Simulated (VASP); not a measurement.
A run of VASP 6.6.1 is set up as follows.

The input INCAR:

```
PREC = Accurate ; ENCUT = 600
EDIFF = 1E-6 ; ISMEAR = -1
SIGMA = 0.02 ; LREAL = False
LASPH = True ; NELM = 200
ALGO = Normal ; ISIF = 2
LWAVE = False ; LCHARG = False
LNONCOLLINEAR = True ; MAGMOM = 0 0 0 0 0 0 0 0 0
LORBIT = 11 ; LSORBIT = True
GGA_COMPAT = False ; LORBMOM = True
GGA = PE ; NBANDS = 37
```

KPOINTS

```
regular mesh
0
Gamma
  4 4 4
```

The input POSCAR:

```
Ba2C
1.0
    0.0000000000      3.5066490148      3.5066490148
    3.5066490148      0.0000000000      3.5066490148
    3.5066490148      3.5066490148      0.0000000000
C Ba
1 2
Direct
    0.0000000000      0.0000000000      0.0000000000
    0.2500000000      0.2500000000      0.2500000000
    0.7500000000      0.7500000000      0.7500000000
```

Potentials or basis: VASP PAW PBE potentials, release 64 (C, Ba_sv).

Launch:

```console
$ cat potpaw_PBE.64/C/POTCAR potpaw_PBE.64/Ba_sv/POTCAR > POTCAR
$ mpirun -np 1 vasp_ncl > vasp.out
```

**Question.** Predict the pressure.

**Answer.** 1.8 GPa.

**Question.** What does it give for the net moment?

**Answer.** 0.00 μB per cell.

Moments on the atoms (μB; x, y, z):
```
C   0.00 0.00 0.00
Ba  0.00 0.00 0.00
Ba  0.00 0.00 0.00
```

Caveat: the k points lie up to 0.39 Å⁻¹ apart; the structure was generated, so it needn't be the stable form of Ba2C.

Timing: the PBE single point with spin-orbit coupling behind this (3 atoms in its input) took 3 min of wall time on one MPI rank of Intel Xeon 8481C. The host was shared with other jobs.
